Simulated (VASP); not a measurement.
Runs of VASP 6.6.1 on HfO2. The structure is that of space group I4/mmm (No. 139), or close to it. The cells are those of the table. 

```tsv
cell	gap on the mesh (eV)	pressure (GPa)
a = 3.506, b = 3.732, c = 3.624 Å, angles 56.9, 63.1, 60.0°, 3 atoms	2.65	-10.6
a = 3.708, b = 3.528, c = 3.621 Å, angles 62.5, 57.5, 60.0°, 3 atoms	3.05	-11.1
a = 3.572, b = 3.662, c = 3.618 Å, angles 58.8, 61.2, 60.0°, 3 atoms	3.76	-11.8
a = 3.550, b = 3.685, c = 3.619 Å, angles 58.1, 61.9, 60.0°, 3 atoms	(b)	(a)
```

Alike in all rows: task single point; level r2SCAN; potentials or basis VASP PAW PBE potentials, release 64 (Hf_pv, O); no spin polarisation; k mesh 8 × 8 × 8; cutoff (eV) 520; smearing gaussian 0.05 eV.

Estimate the missing entries.

(a) -11.4; (b) 3.43.

Caveats: the PAW data sets were made with another functional, which shifts forces and pressure a little; spin-orbit coupling is left out, which moves the levels of the heavy elements; the stress differs along the axes, from -41 to 20 GPa (at least some runs); the stress differs along the axes, from -35 to 13 GPa (at least some runs); the stress differs along the axes, from -24 to 0 GPa (at least some runs); the stress differs along the axes, from -30 to 7 GPa (at least some runs).

A k mesh can miss the band edges, and the runs leave out spin-orbit coupling on Hf.

Run times: 4 timed runs behind this (r2SCAN single point; inputs of 3 atoms) took 1.9 to 3.3 min of wall time each, on one MPI rank of AMD EPYC 9R45 (Zen 5). Launch command: `mpirun -np 1 vasp_std > vasp.out`. The hosts were shared with other jobs, which can slow a run.
